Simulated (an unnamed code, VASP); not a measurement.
Two plane-wave programs on IrRu14

```
Ru Ir
1.0
     4.07963    2.35537    0.00000
    -4.07963    2.35537    0.00000
     0.00000    0.00000   20.59401
Ru Ir
14 1
Direct
  0.33333 0.33395 0.29428
  0.66729 0.00000 0.29428
  0.99938 0.66605 0.29428
  0.33333 0.00000 0.39490
  0.66667 0.66667 0.39502
  0.00000 0.33333 0.39502
  0.33333 0.33355 0.49929
  0.66688 0.00000 0.49929
  0.99979 0.66645 0.49929
  0.66667 0.66667 0.60499
  0.00000 0.33333 0.60499
  0.33333 0.33651 0.70664
  0.66984 0.00000 0.70664
  0.99682 0.66349 0.70664
  0.33333 0.00000 0.60449
```

Alike in both runs: functional PBE; k mesh 9 × 9 × 1; occupations methfessel-paxton of order 1, width 0.1 eV; no spin polarisation.

The unnamed code relaxed the structure, and its values are those at the end. VASP's run is a single point on that final structure, the one shown.

|  | VASP | unnamed code |
| --- | --- | --- |
| version | VASP 6.6.1 | unnamed code |
| potentials or method | VASP PAW PBE potentials, release 64 (Ru_pv, Ir) | scalar-relativistic, plane waves, PAW |
| plane-wave cutoff (eV) | 400 | 420 |
| valence electrons in the cell | 205 | 241 |

```tsv
	VASP	unnamed code	unnamed code less VASP
gap on the k mesh at the Fermi level (eV)	none	none	-
rms of the force components (eV/Å)	0.006	0.001	-0.0050
```

A gap of «none» marks a metal or a gap that the smearing closes. VASP's potentials hold 205 valence electrons a cell and the unnamed code's 241, so a difference there can come from the potentials and not from the codes. The unnamed code's warnings: vacuum density over bound, xc potential rough in thin density.

Spin-orbit coupling is off throughout.

Time and hardware:

|  | unnamed code | VASP |
| --- | --- | --- |
| wall time | 25 s | not given |
| run on | 4 threads | 1 core |
| processor | AMD EPYC 9R45 (Zen 5) | Intel Xeon 8259CL |
| launch command | `dft run input.yaml --threads 4 --pin off --max-ram 12288MiB --backend cpu --events-out ev --progress --plain --runs-dir out` | `mpirun -np 1 vasp_std > vasp.out` |

Each run was timed once on a shared host, so it is rough. The unnamed code's time covers its whole relaxation, of 4 steps. The unnamed code was a development build.
